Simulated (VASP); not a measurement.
# GaC3 (Pm-3m) in VASP: single point with r2SCAN

Aim: the single point of GaC3 with r2SCAN.

Program: VASP 6.6.1. These are calculated values, not measurements. Logs are shortened: lines on timing, memory, paths and dates and some standing lists are left out, and cuts for length are marked.

**1. The cell of the first run**

The structure is cubic, space group Pm-3m (No. 221). The conventional cell has a = 3.319 Å, b = 3.319 Å, c = 3.319 Å, α = 90.00°, β = 90.00°, γ = 90.00°. Within 3.1 Å of Ga (site symmetry m-3m) lie 12 C at 2.35 Å. C (site symmetry 4/mmm) has 4 Ga at 2.35 Å and 8 C at 2.35 Å within 3.1 Å.

**2. Single point, r2SCAN**

Contents of POSCAR:

```
GaC3
1.0
    3.3189480000      0.0000000000      0.0000000000
    0.0000000000      3.3189480000      0.0000000000
    0.0000000000      0.0000000000      3.3189480000
Ga C
1 3
Direct
    0.0000000000      0.0000000000      0.0000000000
    0.0000000000      0.5000000000      0.5000000000
    0.5000000000      0.0000000000      0.5000000000
    0.5000000000      0.5000000000      0.0000000000
```

Contents of INCAR.step1:

```
SYSTEM = GaC3
PREC = Accurate ; ENCUT = 660
ISMEAR = -1 ; SIGMA = 0.1
LREAL = .FALSE. ; LASPH = .TRUE.
NELM = 120 ; NBANDS = 20
GGA = PE ; ALGO = Normal
EDIFF = 1E-5 ; LWAVE = .TRUE.
LCHARG = .FALSE. ; GGA_COMPAT = .FALSE.
```

Contents of INCAR.step2:

```
SYSTEM = GaC3
PREC = Accurate ; ENCUT = 660
EDIFF = 1E-6 ; ISMEAR = -1
SIGMA = 0.1 ; LREAL = .FALSE.
LASPH = .TRUE. ; NELM = 120
ALGO = Normal ; ISIF = 2
LWAVE = .FALSE. ; LCHARG = .TRUE.
METAGGA = R2SCAN ; LMIXTAU = .TRUE.
LELF = .TRUE. ; LVHAR = .TRUE.
NBANDS = 20 ; ISTART = 1
GGA_COMPAT = .FALSE.
```

Contents of KPOINTS:

```
Automatic mesh
0
Gamma
  6 6 6
  0.5 0.5 0.5
```

Potentials or basis: VASP PAW PBE potentials, release 64 (Ga_d, C).

Command:

```console
> cat potpaw_PBE.64/Ga_d/POTCAR potpaw_PBE.64/C/POTCAR > POTCAR
> cp INCAR.step1 INCAR
> mpirun -np 1 vasp_std > vasp.out
> cp INCAR.step2 INCAR
> mpirun -np 1 vasp_std > vasp.out
```

OUTCAR:

```text
SYSTEM = GaC3
   PREC = Accurate
   ENCUT = 660
   EDIFF = 1E-6
   ISMEAR = -1
   LREAL = .FALSE.
   LASPH = .TRUE.
   NELM = 120
   ISIF = 2
   METAGGA = R2SCAN
   ISTART = 1

 ion  position               nearest neighbor table
   1  0.000  0.000  0.000-   2 2.35   3 2.35   4 2.35   2 2.35   3 2.35   2 2.35   4 2.35   2 2.35
                             3 2.35   4 2.35   3 2.35   4 2.35
   2  0.000  0.500  0.500-   1 2.35   1 2.35   1 2.35   1 2.35
   3  0.500  0.000  0.500-   1 2.35   1 2.35   1 2.35   1 2.35
   4  0.500  0.500  0.000-   1 2.35   1 2.35   1 2.35   1 2.35

  LATTYP: Found a simple cubic cell.
 ALAT       =     3.3189480000

  Lattice vectors:

 A1 = (   3.3189480000,   0.0000000000,   0.0000000000)
 A2 = (   0.0000000000,   3.3189480000,   0.0000000000)
 A3 = (   0.0000000000,   0.0000000000,   3.3189480000)

Analysis of symmetry for initial positions (statically):
=====================================================================
 Subroutine PRICEL returns:
 Original cell was already a primitive cell.

 Routine SETGRP: Setting up the symmetry group for a
 simple cubic supercell.

 Subroutine GETGRP returns: Found 48 space group operations
 (whereof 48 operations were pure point group operations)
 out of a pool of 48 trial point group operations.

The static configuration has the point symmetry O_h .

Analysis of symmetry for dynamics (positions and initial velocities):
=====================================================================
 Subroutine PRICEL returns:
 Original cell was already a primitive cell.

 Routine SETGRP: Setting up the symmetry group for a
 simple cubic supercell.

 Subroutine GETGRP returns: Found 48 space group operations
 (whereof 48 operations were pure point group operations)
 out of a pool of 48 trial point group operations.

The dynamic configuration has the point symmetry O_h .

 Subroutine INISYM returns: Found 48 space group operations
 (whereof 48 operations are pure point group operations),
 and found     1 'primitive' translations

----------------------------------------------------------------------------------------

                                     Primitive cell

  volume of cell :      36.5596

  direct lattice vectors                    reciprocal lattice vectors
     3.318948000  0.000000000  0.000000000     0.301300292  0.000000000  0.000000000
     0.000000000  3.318948000  0.000000000     0.000000000  0.301300292  0.000000000
     0.000000000  0.000000000  3.318948000     0.000000000  0.000000000  0.301300292

  length of vectors
     3.318948000  3.318948000  3.318948000     0.301300292  0.301300292  0.301300292

  position of ions in fractional coordinates (direct lattice)
     0.000000000  0.000000000  0.000000000
     0.000000000  0.500000000  0.500000000
     0.500000000  0.000000000  0.500000000
     0.500000000  0.500000000  0.000000000

  ion indices of the primitive-cell ions
   primitive index   ion index
                 1           1
                 2           2
                 3           3
                 4           4

----------------------------------------------------------------------------------------

 KPOINTS: Automatic mesh

Automatic generation of k-mesh.
 Grid dimensions read from file:
 generate k-points for:    6    6    6

 Generating k-lattice:

  Cartesian coordinates                     Fractional coordinates (reciprocal lattice)
     0.050216715  0.000000000  0.000000000     0.166666667  0.000000000  0.000000000
     0.000000000  0.050216715  0.000000000     0.000000000  0.166666667  0.000000000
     0.000000000  0.000000000  0.050216715     0.000000000  0.000000000  0.166666667

  Length of vectors
     0.050216715  0.050216715  0.050216715

  Shift w.r.t. Gamma in fractional coordinates (k-lattice)
     0.500000000  0.500000000  0.500000000

 Subroutine IBZKPT returns following result:
 ===========================================

 Found     10 irreducible k-points:

 Following reciprocal coordinates:
            Coordinates               Weight
  0.083333  0.083333  0.083333      8.000000
  0.250000  0.083333  0.083333     24.000000
  0.416667  0.083333  0.083333     24.000000
  0.250000  0.250000  0.083333     24.000000
  0.416667  0.250000  0.083333     48.000000
  0.416667  0.416667  0.083333     24.000000
  0.250000  0.250000  0.250000      8.000000
  0.416667  0.250000  0.250000     24.000000
  0.416667  0.416667  0.250000     24.000000
  0.416667  0.416667  0.416667      8.000000
   k-points           NKPTS =     10   k-points in BZ     NKDIM =     10   number of bands    NBANDS=     20
   number of dos      NEDOS =    301   number of ions     NIONS =      4
   total plane-waves  NPLWV =  21952
   dimension x,y,z NGX =    28 NGY =   28 NGZ =   28
   dimension x,y,z NGXF=    56 NGYF=   56 NGZF=   56
   ions per type =               1   3
   NGX,Y,Z   is equivalent  to a cutoff of  14.03, 14.03, 14.03 a.u.
   NGXF,Y,Z  is equivalent  to a cutoff of  28.05, 28.05, 28.05 a.u.
 SYSTEM =  GaC3
   PREC   = accura    normal or accurate (medium, high low for compatibility)
   ISTART =      1    job   : 0-new  1-cont  2-samecut
   ICHARG =      0    charge: 1-file 2-atom 10-const
   ISPIN  =      1    spin polarized calculation?
   LNONCOLLINEAR =      F non collinear calculations
   LSORBIT =      F    spin-orbit coupling
   LASPH  =      T    aspherical Exc in radial PAW
   ENCUT  =  660.0 eV  48.51 Ry    6.96 a.u.   6.95  6.95  6.95*2*pi/ulx,y,z
   NELM   =    120;   NELMIN=  2; NELMDL=  0     # of ELM steps
   EDIFF  = 0.1E-05   stopping-criterion for ELM
   LREAL  =      F    real-space projection
   EDIFFG = 0.1E-04   stopping-criterion for IOM
   NSW    =      0    number of steps for IOM
   IBRION =     -1    ionic relax: 0-MD 1-quasi-New 2-CG
   NFREE  =      0    steps in history (QN), initial steepest desc. (CG)
   ISIF   =      2    stress and relaxation
   ISYM   =      2    0-nonsym 1-usesym 2-fastsym
   POTIM  = 0.5000    time-step for ionic-motion
   TEBEG  =    0.0;   TEEND  =   0.0 temperature during run
   PSTRESS=    0.0 pullay stress
   NELECT =      25.0000    total number of electrons
   NUPDOWN=      -1.0000    fix difference up-down
   EMIN   =  10.00;   EMAX   =-10.00  energy-range for DOS
   EFERMI =   0.00;   METHOD = LEGACY
   ISMEAR =    -1;   SIGMA  =   0.10  broadening in eV -4-tet -1-fermi 0-gaus
   EFERMI_NEDOS =   21; number of points for ismear=-14 and -15
   IALGO  =     38    algorithm
   IMIX   =      4    mixing-type and parameters
     AMIX     =   0.40;   BMIX     =  1.00
     AMIX_MAG =   1.60;   BMIX_MAG =  1.00
  volume/ion in A,a.u.               =       9.14        61.68
  Fermi-wavevector in a.u.,A,eV,Ry     =   1.442296  2.725544 28.303079  2.080218
  Thomas-Fermi vector in A             =   2.560832
   LORBIT       =      0    0 simple, 1 ext, 2 COOP (PROOUT), +10 PAW based schemes
   METAGGA = R2SCAN    functional components
   LHFCALC =     F    Hartree Fock is set to
   AEXX    =    0.0000 exact exchange contribution
   IVDW    =     0    specifies the selected vdW correction
   LEPSILON=     F    determine dielectric tensor
   LRPA    =     F    only Hartree local field effects (RPA)
 non-spin polarized calculation
  energy-cutoff  :      660.00
  volume of cell :       36.56
 maximum number of plane-waves:      1417
 NGX is ok and might be reduce to    28

 number of electron      25.0000005 magnetization

 Free energy of the ion-electron system (eV)
  ---------------------------------------------------
  ext. energy  EPLUGINS =         0.00000000
  ---------------------------------------------------
  free energy    TOTEN  =       -27.81456193 eV

  energy without entropy =      -27.74391673  energy(sigma->0) =      -27.77923933

 E-fermi :   7.7643     XC(G=0): -13.6155

 val. band max:        7.7379021014   @ k =   0.4167   0.4167   0.2500
 cond. band min:       7.8056047565   @ k =   0.2500   0.2500   0.0833
 fundamental gap:      0.0677026551
 Fermi energy:         7.7642702645

 k-point     1 :       0.0833    0.0833    0.0833
  band No.  band energies     occupation
      1      -9.8980      2.00000
      2      -8.2842      2.00000
      3      -8.2842      2.00000
      4      -8.1104      2.00000
      5      -8.1093      2.00000
      6      -8.1093      2.00000
[... 12 lines left out ...]
     19      19.4711      0.00000
     20      20.1436      0.00000

 k-point     2 :       0.2500    0.0833    0.0833
  band No.  band energies     occupation
      1      -9.2404      2.00000
      2      -8.2635      2.00000
      3      -8.2420      2.00000
      4      -8.1570      2.00000
      5      -8.1342      2.00000
      6      -8.1064      2.00000
[... 12 lines left out ...]
     19      17.5363      0.00000
     20      19.2147      0.00000

 k-point     3 :       0.4167    0.0833    0.0833
  band No.  band energies     occupation
      1      -8.3807      2.00000
      2      -8.2486      2.00000
      3      -8.2413      2.00000
      4      -8.2047      2.00000
      5      -8.1042      2.00000
      6      -7.6994      2.00000
[... 12 lines left out ...]
     19      16.2612      0.00000
     20      17.7910      0.00000

 k-point     4 :       0.2500    0.2500    0.0833
  band No.  band energies     occupation
      1      -8.7169      2.00000
      2      -8.2552      2.00000
      3      -8.2005      2.00000
      4      -8.1647      2.00000
      5      -8.1454      2.00000
      6      -8.0094      2.00000
[... 12 lines left out ...]
     19      15.7084      0.00000
     20      18.5390      0.00000

 k-point     5 :       0.4167    0.2500    0.0833
  band No.  band energies     occupation
      1      -8.4437      2.00000
      2      -8.2382      2.00000
      3      -8.2039      2.00000
      4      -8.1701      2.00000
      5      -8.1343      2.00000
      6      -7.0225      2.00000
[... 12 lines left out ...]
     19      15.9779      0.00000
     20      17.5976      0.00000

 k-point     6 :       0.4167    0.4167    0.0833
  band No.  band energies     occupation
      1      -8.5189      2.00000
      2      -8.2135      2.00000
      3      -8.1953      2.00000
      4      -8.1929      2.00000
      5      -8.0613      2.00000
      6      -5.7674      2.00000
[... 12 lines left out ...]
     19      15.3188      0.00000
     20      18.9126      0.00000

 k-point     7 :       0.2500    0.2500    0.2500
  band No.  band energies     occupation
      1      -8.4994      2.00000
      2      -8.2409      2.00000
      3      -8.2409      2.00000
      4      -8.1595      2.00000
      5      -8.1595      2.00000
      6      -7.5486      2.00000
[... 12 lines left out ...]
     19      15.0432      0.00000
     20      20.2584      0.00000

 k-point     8 :       0.4167    0.2500    0.2500
  band No.  band energies     occupation
      1      -8.4316      2.00000
      2      -8.2982      2.00000
      3      -8.2480      2.00000
      4      -8.1523      2.00000
      5      -8.1094      2.00000
      6      -6.3378      2.00000
[... 12 lines left out ...]
     19      17.1475      0.00000
     20      19.3877      0.00000

 k-point     9 :       0.4167    0.4167    0.2500
  band No.  band energies     occupation
      1      -8.4690      2.00000
      2      -8.3141      2.00000
      3      -8.3050      2.00000
      4      -8.1242      2.00000
      5      -8.0521      2.00000
      6      -5.0745      2.00000
[... 12 lines left out ...]
     19      18.6841      0.00000
     20      20.3096      0.00000

 k-point    10 :       0.4167    0.4167    0.4167
  band No.  band energies     occupation
      1      -8.4299      2.00000
      2      -8.3979      2.00000
      3      -8.3979      2.00000
      4      -8.0455      2.00000
      5      -8.0455      2.00000
      6      -3.8373      2.00000
[... 12 lines left out ...]
     19      20.7993      0.00000
     20      21.6780      0.00000

------------------------ aborting loop because EDIFF is reached ----------------------------------------

  FORCE on cell =-STRESS in cart. coord.  units (eV):
  Direction    XX          YY          ZZ          XY          YZ          ZX
  --------------------------------------------------------------------------------------
  -------------------------------------------------------------------------------------
  Total       -0.2335411     -0.2335411     -0.2335411      0.0000000      0.0000000     -0.0000000
  in kB      -10.2346409    -10.2346409    -10.2346409      0.0000000      0.0000000     -0.0000000
  external PRESSURE =     -10.2346409 kB  Pullay stress =       0.0000000 kB

 VOLUME and BASIS-vectors are now :
 -----------------------------------------------------------------------------
  energy-cutoff  :      660.00
  volume of cell :       36.56
      direct lattice vectors                 reciprocal lattice vectors
     3.318948000  0.000000000  0.000000000     0.301300292  0.000000000  0.000000000
     0.000000000  3.318948000  0.000000000     0.000000000  0.301300292  0.000000000
     0.000000000  0.000000000  3.318948000     0.000000000  0.000000000  0.301300292

 POSITION                                       TOTAL-FORCE (eV/Angst)
 -----------------------------------------------------------------------------------
      0.00000      0.00000      0.00000         0.000000      0.000000      0.000000
      0.00000      1.65947      1.65947         0.000000      0.000000      0.000000
      1.65947      0.00000      1.65947         0.000000      0.000000      0.000000
      1.65947      1.65947      0.00000         0.000000      0.000000      0.000000
 -----------------------------------------------------------------------------------
    total drift:                               -0.000000      0.000000     -0.000000

  FREE ENERGIE OF THE ION-ELECTRON SYSTEM (eV)
  ---------------------------------------------------
  free  energy   TOTEN  =       -27.8145619274 eV

  energy  without entropy=      -27.7439167263  energy(sigma->0) =      -27.77923933
```

Wall time 30 s (1 thread of Intel Xeon 8481C, shared host); peak memory 0.16 GiB.

Results:

- Free energy: -27.8146 eV
- Pressure: -1.0 GPa
- Band gap on the k mesh: zero (an odd number of electrons rules out a gap without spin polarisation)

Levels at points of the mesh, in eV from the Fermi level:
| k point | band 9 | band 10 | band 11 | band 12 | band 13 | band 14 | band 15 | band 16 |
| --- | --- | --- | --- | --- | --- | --- | --- | --- |
| (0.08, 0.08, 0.08) | -6.45 | -4.62 | -4.62 | 0.42 | 0.42 | 0.81 | 1.20 | 3.03 |

Caveat: the PAW data sets were made with another functional, which shifts forces and pressure a little; an odd number of electrons without spin polarisation forces a metal; a magnetic or distorted state may lie lower.

The gap in the log of VASP goes by the Fermi energy; the results here count the filled bands.